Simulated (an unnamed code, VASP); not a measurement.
# One calculation of P, two programs

```xyz
8
Lattice="4.8269 -4.2904 0.0039 4.8269 4.2904 0.0039 -0.0191 0.0000 5.4182" Properties=species:S:1:pos:R:3 pbc="T T T"
P     8.1484    0.0000    1.3599
P     1.4863    0.0000    4.0660
P     6.8887    0.0000    3.1077
P     2.7459    0.0000    2.3182
P     6.2485    1.0953    1.3637
P     3.3862    1.0953    4.0623
P     3.3862   -1.0953    4.0623
P     6.2485   -1.0953    1.3637
```

Change from the starting cell: strain +0.000 along x and y, -0.025 along z, atoms carried along.

Alike in both runs: task single point; functional r2SCAN; k mesh 4 × 4 × 4; occupations gaussian, width 0.05 eV; no spin polarisation.

|  | VASP | unnamed code |
| --- | --- | --- |
| version | VASP 6.6.1 | unnamed code |
| potentials or method | VASP PAW PBE potentials, release 64 (P) | scalar-relativistic, plane waves, PAW |
| plane-wave cutoff (eV) | 520 | 500 |
| valence electrons in the cell | 40 | 40 |

The unnamed code gave:

* gap on the k mesh at the Fermi level (eV): 3.40
* least direct gap on the mesh (eV): 3.72
* pressure (GPa): 1.4
* traceless stress, the component that is largest in VASP (GPa): 1.75
* rms of the force components (eV/Å): 0.394

Estimate VASP's values.

gap on the k mesh at the Fermi level (eV): 3.39; least direct gap on the mesh (eV): 3.71; pressure (GPa): 0.7; traceless stress, the component that is largest in VASP (GPa): 1.72; rms of the force components (eV/Å): 0.291.

VASP's potentials were made for PBE, not for r2SCAN. Atom by atom the forces differ by 0.151 eV/Å (rms over components).

Run times:

|  | VASP | unnamed code |
| --- | --- | --- |
| wall time | not given | 8.3 s |
| run on | 1 core | 2 threads |
| processor | AMD EPYC 9R45 (Zen 5) | AMD EPYC 7R32 (Zen 2) |
| launch command | `mpirun -np 1 vasp_std > vasp.out` | `dft run input.yaml --threads 2 --pin off --max-ram 5120MiB --backend cpu --events-out ev --progress --plain --runs-dir out` |

Each time is that of a single run on a host shared with other jobs, which can slow it. A time includes anything else that the run computed. The unnamed code was a development build.
